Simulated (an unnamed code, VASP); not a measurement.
**Cu16Cl: VASP beside the unnamed code**

```
CELL_PARAMETERS angstrom
5.10531 0.00000 0.00000
0.00000 5.10531 0.00000
0.00000 0.00000 21.91500
ATOMIC_POSITIONS crystal
Cu 0.25000 0.25000 0.11408
Cu 0.75000 0.25000 0.11408
Cu 0.25000 0.75000 0.11408
Cu 0.75000 0.75000 0.11408
Cu 0.00000 0.00000 0.19644
Cu 0.50000 0.00000 0.19644
Cu 0.00000 0.50000 0.19644
Cu 0.50000 0.50000 0.19644
Cu 0.24994 0.24855 0.27726
Cu 0.75004 0.24470 0.27830
Cu 0.25003 0.75146 0.27723
Cu 0.74995 0.75525 0.27825
Cu 0.99413 0.00041 0.36044
Cu 0.50588 0.99969 0.36044
Cu 0.99803 0.50041 0.35511
Cu 0.50201 0.49964 0.35511
Cl 0.24950 0.99614 0.44513
```

Alike in both runs: task single point; functional PBE; dispersion D3(BJ); k mesh 2 × 2 × 1; occupations methfessel-paxton of order 1, width 0.1 eV; no spin polarisation.

```csv
,VASP,unnamed code
version,VASP 6.6.1,unnamed code
potentials or method,"VASP PAW PBE potentials, release 64 (Cu, Cl)","scalar-relativistic, plane waves, PAW"
plane-wave cutoff (eV),520,420
valence electrons in the cell,183,311
```

|  | VASP | unnamed code | unnamed code less VASP |
| --- | --- | --- | --- |
| rms of the force components (eV/Å) | 0.122 | 0.124 | +0.0019 |

Atom by atom the forces differ by 0.010 eV/Å (rms over components). VASP's potentials hold 183 valence electrons a cell and the unnamed code's 311, so a difference there can come from the potentials and not from the codes.

The k mesh is coarse, so the values compare programs but aren't converged.

Cost of the runs:

|  | VASP | unnamed code |
| --- | --- | --- |
| wall time | not given | 2.2 s |
| run on | 1 core | 2 threads |
| processor | AMD EPYC 9755 | AMD EPYC 7R13 (Zen 3) |
| GPUs | none | 1 NVIDIA H100 GPU |
| launch command | `mpirun -np 1 vasp_std > vasp.out` | not recorded |

Each run was timed once on a host shared with other jobs, which can slow it. A run may also have computed things that aren't shown. The unnamed code was a development build. These times show the scale of the cost.
